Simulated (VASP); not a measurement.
Runs of VASP 6.6.1 on Al4FeCo3. The structure is that of space group Im-3m (No. 229), or close to it. The cells are those of the table. 

| level | k mesh | smearing | gap on the mesh (eV) | pressure (GPa) |
| --- | --- | --- | --- | --- |
| PBE | 10 × 10 × 10 | gaussian 0.1 eV | none | 0.0 |
| PBE | 6 × 6 × 6 | gaussian 0.2 eV | none | 0.0 |
| PBE | 4 × 4 × 4 | gaussian 0.1 eV | none | -0.2 |
| r2SCAN | 10 × 10 × 10 | gaussian 0.1 eV | none | (a) |

Alike in all rows: task single point; potentials or basis VASP PAW PBE potentials, release 64 (Al, Fe, Co); no spin polarisation; cell a = 4.944 Å, angles 109.5°, 8 atoms; cutoff (eV) 520.

Estimate the missing entries.

(a) -5.8.

Caveats: some runs use coarse meshes; the run has no spin polarisation; the cell stands under tension (at least some runs); the PAW data sets were made with another functional, which shifts forces and pressure a little (at least some runs).

A gap of «none» marks levels without a gap at the run's occupations.

Wall time of the runs with 8 atoms in the input: PBE single point (3 runs), 27 s to 6.2 min each; r2SCAN single point, 7.8 min. They ran on one MPI rank of AMD EPYC 9R45 (Zen 5). The times give a sense of scale, and aren't a controlled comparison. The hosts were shared with other jobs.
